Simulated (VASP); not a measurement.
BeCd2Se3, 6 atoms in the cell. The structure is tetragonal, space group P-4m2 (No. 115). Conventional cell: a = 5.199 Å, b = 5.199 Å, c = 5.297 Å, α = 90.00°, β = 90.00°, γ = 90.00°. Within 3.5 Å of Be (site symmetry -4m2) lie 2 Se at 2.65 Å and 4 Cd at 2.96 Å. Within 3.8 Å of Cd (site symmetry 2mm) lie 6 Se at 2.88 to 2.96 Å and 2 Be at 2.96 Å. Se (site symmetry -4m2) has 2 Se at 2.65 Å and 4 Cd at 2.88 Å within 3.5 Å. Within 3.5 Å of Se (site symmetry -4m2) lie 2 Be at 2.65 Å and 4 Cd at 2.88 Å. Within 3.5 Å of Se (site symmetry -4m2) lie 2 Se at 2.65 Å and 4 Cd at 2.96 Å. The cell was generated, and may not be a known phase.

```yaml
Program: VASP 6.6.1
Task: single point
Functional: PBE
Potentials_or_basis: VASP PAW PBE potentials, release 64 (Be, Cd, Se)
Cutoff: 520 eV
k_mesh: 4 × 4 × 4
Occupations: gaussian, width 0.1 eV
Spin: no spin polarisation
Dipole_correction: no
Further_INCAR_settings: ALGO = Normal; EDIFF = 1e-07; NBANDS = 31
```

Potentials or basis: VASP PAW PBE potentials, release 64 (Be, Cd, Se).

The run is started by

```console
$ cat potpaw_PBE.64/Be/POTCAR potpaw_PBE.64/Cd/POTCAR potpaw_PBE.64/Se/POTCAR > POTCAR
$ mpirun -np 1 vasp_std > vasp.out
```

Hardware: 1 thread of Intel(R) Xeon(R) 6975P-C (Granite Rapids), on a shared host.

Question: How long does it take, and how much memory?

Answer: Wall time 28 s on 1 thread of Intel(R) Xeon(R) 6975P-C (Granite Rapids), with other jobs on the host, peak memory 0.27 GiB. Counts: scf iterations 14, k points 18.
